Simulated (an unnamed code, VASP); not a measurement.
GaP: VASP beside the unnamed code

```
Ga P
1.0
     0.00000    2.72550    2.72550
     2.72550    0.00000    2.72550
     2.72550    2.72550    0.00000
Ga P
1 1
Direct
  0.00000 0.00000 0.00000
  0.25000 0.25000 0.25000
```

Alike in both runs: task relaxation of cell and atoms; functional LDA; k mesh 8 × 8 × 8; occupations gaussian, width 0.02 eV; no spin polarisation.

|  | VASP | unnamed code |
| --- | --- | --- |
| version | VASP 6.6.1 | unnamed code |
| potentials or method | VASP PAW LDA potentials, release 64 (Ga_d, P) | scalar-relativistic, plane waves, PAW |
| plane-wave cutoff (eV) | 500 | 420 |
| valence electrons in the cell | 18 | 18 |

The unnamed code gave:

```
gap on the k mesh at the Fermi level, each at its own relaxed structure (eV)  : 1.43
relaxed volume (Å³/atom)                                                      : 19.59
relaxed length of the cell vector where the two differ most in proportion (Å) : 3.812
```

Q: Which values does VASP return?

A: gap on the k mesh at the Fermi level, each at its own relaxed structure (eV): 1.43; relaxed volume (Å³/atom): 19.61; relaxed length of the cell vector where the two differ most in proportion (Å): 3.814.

LDA's correlation is that of Perdew and Zunger in VASP and of Perdew and Wang (1992) in the unnamed code.

Time and hardware:

|  | VASP | unnamed code |
| --- | --- | --- |
| wall time | not given | 4 s |
| run on | 1 core | 2 threads |
| processor | Intel Xeon 8259CL | Intel Xeon 6975P-C (Granite Rapids) |
| launch command | `mpirun -np 1 vasp_std > vasp.out` | `dft run input.yaml --threads 2 --pin off --max-ram 5120MiB --backend cpu --events-out ev --progress --plain --runs-dir out` |

Each run was timed once on a host shared with other jobs, which can slow it. The unnamed code's time covers its whole relaxation, of 5 steps. The unnamed code was a development build.
